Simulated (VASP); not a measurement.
Crystal: Mg.

```xyz
1
Lattice="2.9396 0.0000 0.0000 0.0000 2.9396 0.0000 0.0000 0.0000 3.0119" Properties=species:S:1:pos:R:3 pbc="T T T"
Mg    0.0000    0.0000    0.0000
```

```yaml
Program: VASP 6.6.1
Task: relaxation of cell and atoms
Functional: PBE
Potentials_or_basis: VASP PAW PBE potentials, release 64 (Mg)
Cutoff: 600 eV
k_mesh: 18 × 18 × 18
Occupations: gaussian, width 0.1 eV
Spin: no spin polarisation
```

At the start: pressure 1.4 GPa; volume 26.03 Å³/atom.

Task: How do energy, volume and symmetry change on relaxing?

Result: Over 7 steps the energy falls by 7.9 meV/atom and the volume is 27.45 Å³/atom (+5.5 %); space group Pm-3m (No. 221, to 0.1 Å) before and after.

Step by step:
```csv
step,energy change (eV),largest force (eV/Å),pressure (GPa),volume (Å³)
1,0.0000,0.0000,1.43,26.03
2,-0.0065,0.0000,0.52,26.91
3,-0.0077,0.0000,-0.15,27.67
4,-0.0078,0.0000,-0.06,27.56
5,-0.0078,0.0000,-0.04,27.53
6,-0.0078,0.0000,-0.01,27.50
7,-0.0079,0.0000,0.03,27.45
```

Final structure:
```xyz
1
Lattice="3.0162 0.0000 0.0000 0.0000 3.0162 0.0000 0.0000 0.0000 3.0173" Properties=species:S:1:pos:R:3 pbc="T T T"
Mg    0.0000    0.0000    0.0000
```

Time and hardware: the PBE cell relaxation behind this took 1.7 min on one MPI rank of Intel Xeon Platinum 8259CL (Skylake/Cascade Lake). Command: `mpirun -np 1 vasp_std > vasp.out`. The host was shared with other jobs.
